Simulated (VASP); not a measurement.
Here is a VASP 6.6.1 calculation.

Contents of INCAR:

```
  PREC = Accurate
  ENCUT = 520
  EDIFF = 1E-8
  ISMEAR = -1
  SIGMA = 0.15
  LREAL = False
  LASPH = True
  NELM = 100
  ALGO = Fast
  ISIF = 2
  LWAVE = False
  LCHARG = False
  GGA = CA
  LEFG = True
  NBANDS = 36
```

Contents of KPOINTS:

```
regular mesh
0
Gamma
  12 12 12
```

Contents of POSCAR:

```
ZrRh3
1.0
    3.8787116222      0.0000000000      0.0000000000
    0.0000000000      3.8787116222      0.0000000000
    0.0000000000      0.0000000000      3.8787116222
Zr Rh
1 3
Direct
    0.0000000000      0.0000000000      0.0000000000
    0.0000000000      0.5000000000      0.5000000000
    0.5000000000      0.0000000000      0.5000000000
    0.5000000000      0.5000000000      0.0000000000
```

Potentials or basis: VASP PAW LDA potentials, release 64 (Zr_sv, Rh_pv).

Launch:

```console
$ cat potpaw_LDA.64/Zr_sv/POTCAR potpaw_LDA.64/Rh_pv/POTCAR > POTCAR
$ mpirun -np 1 vasp_std > vasp.out
```

(1) Estimate the band gap on the k mesh.

(2) Estimate the pressure.

Answers

(1) zero (an odd number of electrons rules out a gap without spin polarisation).

(2) 0.8 GPa.

Caveat: without QUAD_EFG the Cq values of the log hold for a quadrupole moment of 1 mb, not for the nuclei.

The VASP run behind this (4 atoms in its input) took 2 min (wall time) on one MPI rank of Intel Xeon 6975P-C (Granite Rapids). The host was shared with other jobs, which can slow a run.
